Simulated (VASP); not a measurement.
# MgO (P4/mmm) in VASP: relaxation of cell and atoms with PBE

Aim: the relaxation of cell and atoms of MgO with PBE.

Everything below comes from runs of VASP 6.6.1. Logs are shortened: lines on timing, memory, paths and dates and some standing lists are left out, and cuts for length are marked.

## 1. The cell of the first run

It takes space group P4/mmm (No. 123, tetragonal). The conventional cell has a = 2.829 Å, b = 2.829 Å, c = 5.050 Å, α = 90.00°, β = 90.00°, γ = 90.00°. Mg (site symmetry 4/mmm) has 4 O at 2.00 Å within 2.7 Å. Within 2.7 Å of O (site symmetry 4/mmm) lie 4 Mg at 2.00 Å.

The cell was generated, and may not be a known phase.

## 2. Relaxation of cell and atoms, PBE

INCAR reads:

```
  ALGO = Normal
  EDIFF = 1E-7
  EDIFFG = -0.01
  ENCUT = 840
  GGA = PE
  GGA_COMPAT = F
  IBRION = 2
  ISIF = 3
  ISMEAR = 0
  LASPH = T
  LCHARG = F
  LREAL = F
  LWAVE = F
  NELM = 120
  NELMIN = 4
  NSW = 100
  PREC = Accurate
  SIGMA = 0.02
```

KPOINTS reads:

```
k-points
0
Gamma
  10 10 6
```

POSCAR reads:

```
MgO
1.0
    2.8288609874      0.0000000000      0.0000000000
    0.0000000000      2.8288609874      0.0000000000
    0.0000000000      0.0000000000      5.0497063795
Mg O
1 1
Direct
    0.5000000000      0.5000000000      0.0000000000
    0.0000000000      0.0000000000      0.0000000000
```

Potentials or basis: VASP PAW PBE potentials, release 64 (Mg_sv, O).

Command:

```sh
cat potpaw_PBE.64/Mg_sv/POTCAR potpaw_PBE.64/O/POTCAR > POTCAR
mpirun -np 1 vasp_std > vasp.out
```

OUTCAR:

```text
EDIFF = 1E-7
   EDIFFG = -0.01
   ENCUT = 840
   GGA = PE
   IBRION = 2
   ISIF = 3
   ISMEAR = 0
   LASPH = T
   LREAL = F
   NELM = 120
   NELMIN = 4
   NSW = 100
   PREC = Accurate

 ion  position               nearest neighbor table
   1  0.500  0.500  0.000-   2 2.00   2 2.00   2 2.00   2 2.00
   2  0.000  0.000  0.000-   1 2.00   1 2.00   1 2.00   1 2.00

  LATTYP: Found a simple tetragonal cell.
 ALAT       =     2.8288609874
 C/A-ratio  =     1.7850669941

  Lattice vectors:

 A1 = (   2.8288609874,   0.0000000000,   0.0000000000)
 A2 = (   0.0000000000,   2.8288609874,   0.0000000000)
 A3 = (   0.0000000000,   0.0000000000,   5.0497063795)

Analysis of symmetry for initial positions (statically):
=====================================================================
 Subroutine PRICEL returns:
 Original cell was already a primitive cell.

 Routine SETGRP: Setting up the symmetry group for a
 simple tetragonal supercell.

 Subroutine GETGRP returns: Found 16 space group operations
 (whereof 16 operations were pure point group operations)
 out of a pool of 16 trial point group operations.

The static configuration has the point symmetry D_4h.

Analysis of symmetry for dynamics (positions and initial velocities):
=====================================================================
 Subroutine PRICEL returns:
 Original cell was already a primitive cell.

 Routine SETGRP: Setting up the symmetry group for a
 simple tetragonal supercell.

 Subroutine GETGRP returns: Found 16 space group operations
 (whereof 16 operations were pure point group operations)
 out of a pool of 16 trial point group operations.

The dynamic configuration has the point symmetry D_4h.

 Subroutine INISYM returns: Found 16 space group operations
 (whereof 16 operations are pure point group operations),
 and found     1 'primitive' translations

----------------------------------------------------------------------------------------

                                     Primitive cell

  volume of cell :      40.4100

  direct lattice vectors                    reciprocal lattice vectors
     2.828860987  0.000000000  0.000000000     0.353499166  0.000000000  0.000000000
     0.000000000  2.828860987  0.000000000     0.000000000  0.353499166  0.000000000
     0.000000000  0.000000000  5.049706379     0.000000000  0.000000000  0.198031316

  length of vectors
     2.828860987  2.828860987  5.049706379     0.353499166  0.353499166  0.198031316

  position of ions in fractional coordinates (direct lattice)
     0.500000000  0.500000000  0.000000000
     0.000000000  0.000000000  0.000000000

  ion indices of the primitive-cell ions
   primitive index   ion index
                 1           1
                 2           2

----------------------------------------------------------------------------------------

 KPOINTS: k-points

Automatic generation of k-mesh.
 Grid dimensions read from file:
 generate k-points for:   10   10    6

 Generating k-lattice:

  Cartesian coordinates                     Fractional coordinates (reciprocal lattice)
     0.035349917  0.000000000  0.000000000     0.100000000  0.000000000  0.000000000
     0.000000000  0.035349917  0.000000000     0.000000000  0.100000000  0.000000000
     0.000000000  0.000000000  0.033005219     0.000000000  0.000000000  0.166666667

  Length of vectors
     0.035349917  0.035349917  0.033005219

  Shift w.r.t. Gamma in fractional coordinates (k-lattice)
     0.000000000  0.000000000  0.000000000

 Subroutine IBZKPT returns following result:
 ===========================================

 Found     84 irreducible k-points:

 Following reciprocal coordinates:
            Coordinates               Weight
  0.000000  0.000000  0.000000      1.000000
  0.100000  0.000000  0.000000      4.000000
  0.200000  0.000000  0.000000      4.000000
  0.300000  0.000000  0.000000      4.000000
  0.400000  0.000000  0.000000      4.000000
  0.500000  0.000000  0.000000      2.000000
[... 16 lines left out ...]
  0.100000  0.000000  0.166667      8.000000
  0.200000  0.000000  0.166667      8.000000
 [... further k-points ...]
   k-points           NKPTS =     84   k-points in BZ     NKDIM =     84   number of bands    NBANDS=     12
   number of dos      NEDOS =    301   number of ions     NIONS =      2
   total plane-waves  NPLWV =  37632
   dimension x,y,z NGX =    28 NGY =   28 NGZ =   48
   dimension x,y,z NGXF=    56 NGYF=   56 NGZF=   96
   ions per type =               1   1
   NGX,Y,Z   is equivalent  to a cutoff of  16.45, 16.45, 15.80 a.u.
   NGXF,Y,Z  is equivalent  to a cutoff of  32.91, 32.91, 31.61 a.u.
 SYSTEM =  unknown system
   PREC   = accura    normal or accurate (medium, high low for compatibility)
   ISTART =      0    job   : 0-new  1-cont  2-samecut
   ICHARG =      2    charge: 1-file 2-atom 10-const
   ISPIN  =      1    spin polarized calculation?
   LNONCOLLINEAR =      F non collinear calculations
   LSORBIT =      F    spin-orbit coupling
   LASPH  =      T    aspherical Exc in radial PAW
   ENCUT  =  840.0 eV  61.74 Ry    7.86 a.u.   6.69  6.69 11.93*2*pi/ulx,y,z
   NELM   =    120;   NELMIN=  4; NELMDL= -5     # of ELM steps
   EDIFF  = 0.1E-06   stopping-criterion for ELM
   LREAL  =      F    real-space projection
   EDIFFG = -.1E-01   stopping-criterion for IOM
   NSW    =    100    number of steps for IOM
   IBRION =      2    ionic relax: 0-MD 1-quasi-New 2-CG
   NFREE  =      1    steps in history (QN), initial steepest desc. (CG)
   ISIF   =      3    stress and relaxation
   ISYM   =      2    0-nonsym 1-usesym 2-fastsym
   POTIM  = 0.5000    time-step for ionic-motion
   TEBEG  =    0.0;   TEEND  =   0.0 temperature during run
   PSTRESS=    0.0 pullay stress
   NELECT =      16.0000    total number of electrons
   NUPDOWN=      -1.0000    fix difference up-down
   EMIN   =  10.00;   EMAX   =-10.00  energy-range for DOS
   EFERMI =   0.00;   METHOD = LEGACY
   ISMEAR =     0;   SIGMA  =   0.02  broadening in eV -4-tet -1-fermi 0-gaus
   EFERMI_NEDOS =   21; number of points for ismear=-14 and -15
   IALGO  =     38    algorithm
   IMIX   =      4    mixing-type and parameters
     AMIX     =   0.40;   BMIX     =  1.00
     AMIX_MAG =   1.60;   BMIX_MAG =  1.00
  volume/ion in A,a.u.               =      20.21       136.35
  Fermi-wavevector in a.u.,A,eV,Ry     =   1.202131  2.271698 19.662029  1.445118
  Thomas-Fermi vector in A             =   2.337921
   LORBIT       =      0    0 simple, 1 ext, 2 COOP (PROOUT), +10 PAW based schemes
   GGA     = PE    functional components
   LHFCALC =     F    Hartree Fock is set to
   AEXX    =    0.0000 exact exchange contribution
   IVDW    =     0    specifies the selected vdW correction
   LEPSILON=     F    determine dielectric tensor
   LRPA    =     F    only Hartree local field effects (RPA)
 conjugate gradient relaxation of ions
 non-spin polarized calculation
 Gauss-broadening in eV      SIGMA  =   0.02
  energy-cutoff  :      840.00
  volume of cell :       40.41
 maximum number of plane-waves:      2264
 NGX is ok and might be reduce to    28

--------------------------------------- Ionic step        1  -------------------------------------------

 number of electron      16.0000001 magnetization

 Free energy of the ion-electron system (eV)
  ---------------------------------------------------
  ext. energy  EPLUGINS =         0.00000000
  ---------------------------------------------------
  free energy    TOTEN  =       -11.08260484 eV

  energy without entropy =      -11.08260484  energy(sigma->0) =      -11.08260484

------------------------ aborting loop because EDIFF is reached ----------------------------------------

  FORCE on cell =-STRESS in cart. coord.  units (eV):
  Direction    XX          YY          ZZ          XY          YZ          ZX
  --------------------------------------------------------------------------------------
  -------------------------------------------------------------------------------------
  Total        0.0468697      0.0468697     -0.0475617      0.0000000     -0.0000000      0.0000000
  in kB        1.8582901      1.8582901     -1.8857253      0.0000000     -0.0000000      0.0000000
  external PRESSURE =       0.6102850 kB  Pullay stress =       0.0000000 kB
[... 89 lines left out ...]
  FREE ENERGIE OF THE ION-ELECTRON SYSTEM (eV)
  ---------------------------------------------------
  free  energy   TOTEN  =       -11.0826680614 eV

  energy  without entropy=      -11.0826680614  energy(sigma->0) =      -11.08266806

[... ionic steps 4 to 9 ...]

--------------------------------------- Ionic step       10  -------------------------------------------

 number of electron      16.0000008 magnetization

------------------------ aborting loop because EDIFF is reached ----------------------------------------
[... 67 lines left out ...]
--------------------------------------- Ionic step       12  -------------------------------------------

 number of electron      16.0000005 magnetization

 Free energy of the ion-electron system (eV)
  ---------------------------------------------------
  ext. energy  EPLUGINS =         0.00000000
  ---------------------------------------------------
  free energy    TOTEN  =       -11.08394228 eV

  energy without entropy =      -11.08394228  energy(sigma->0) =      -11.08394228

 E-fermi :  -0.8001     XC(G=0):  -7.2474

 val. band max:       -1.0262341503   @ k =   0.5000   0.5000   0.0000
 cond. band min:       1.1722475535   @ k =   0.0000   0.0000   0.0000
 fundamental gap:      2.1984817038
 Fermi energy:        -0.8000944737

 k-point     1 :       0.0000    0.0000    0.0000
  band No.  band energies     occupation
      1     -73.6790      2.00000
      2     -40.5799      2.00000
      3     -40.3397      2.00000
      4     -40.3397      2.00000
      5     -17.3214      2.00000
      6      -2.7247      2.00000
      7      -1.2804      2.00000
      8      -1.2804      2.00000
      9       1.1722      0.00000
     10       7.9088      0.00000
     11       9.1502      0.00000
     12      11.2108      0.00000
[... 331 lines left out ...]
 k-point    24 :       0.2000    0.0000    0.1667
  band No.  band energies     occupation
      1     -73.6772      2.00000
      2     -40.5777      2.00000
      3     -40.3671      2.00000
      4     -40.3364      2.00000
      5     -17.0771      2.00000
      6      -2.7721      2.00000
      7      -2.5306      2.00000
      8      -1.2775      2.00000
      9       2.5367      0.00000
     10       7.1104      0.00000
     11      10.8160      0.00000
     12      11.4171      0.00000

 [... further k-points ...]

------------------------ aborting loop because EDIFF is reached ----------------------------------------

  FORCE on cell =-STRESS in cart. coord.  units (eV):
  Direction    XX          YY          ZZ          XY          YZ          ZX
  --------------------------------------------------------------------------------------
  -------------------------------------------------------------------------------------
  Total        0.0066283      0.0066283      0.0008993      0.0000000      0.0000000     -0.0000000
  in kB        0.2764566      0.2764566      0.0375085      0.0000000      0.0000000     -0.0000000
  external PRESSURE =       0.1968073 kB  Pullay stress =       0.0000000 kB
[... 17 lines left out ...]
  FREE ENERGIE OF THE ION-ELECTRON SYSTEM (eV)
  ---------------------------------------------------
  free  energy   TOTEN  =       -11.0839422785 eV

  energy  without entropy=      -11.0839422785  energy(sigma->0) =      -11.08394228

 reached required accuracy - stopping structural energy minimisation
```

Run time: 4.6 min. Hardware: 1 thread of Intel Xeon Platinum 8488C (Sapphire Rapids), shared host; peak memory 0.24 GiB.

Results:

```yaml
Free_energy: -11.0839 eV
Relaxed_volume: 19.21 Å³/atom
Relaxed_cell: a = 2.830 Å, b = 2.830 Å, c = 4.795 Å, α = 90.00°, β = 90.00°, γ = 90.00°
Space_group_after_relaxing_to_0.1_Å: P4/mmm (No. 123)
Energy_gained_by_relaxing: 0.7 meV/atom
Ionic_steps: 12
Pressure_after_relaxing: 0.0 GPa
Band_gap_on_the_k_mesh: 2.20 eV (least direct gap 2.45 eV)
```

The path:
```csv
step,energy change (eV),largest force (eV/Å),pressure (GPa),volume (Å³)
1,0.0000,0.0000,0.06,40.41
2,-0.0001,0.0000,-0.18,40.46
3,-0.0001,0.0000,-0.08,40.45
4,-0.0001,0.0000,-0.14,40.45
5,-0.0001,0.0000,-0.15,40.38
6,-0.0004,0.0000,-0.18,40.16
7,-0.0008,0.0000,-0.25,39.74
8,-0.0011,0.0000,-0.38,38.89
9,-0.0011,0.0000,-0.32,38.81
10,-0.0013,0.0000,-0.14,38.59
11,-0.0012,0.0000,0.23,38.15
12,-0.0013,0.0000,0.02,38.41
```

Final structure:
```
Mg O
1.0
     2.83046    0.00000    0.00000
     0.00000    2.83046    0.00000
     0.00000    0.00000    4.79483
Mg O
1 1
Direct
  0.50000 0.50000 0.00000
  0.00000 0.00000 0.00000
```

A k mesh can miss the band edges.
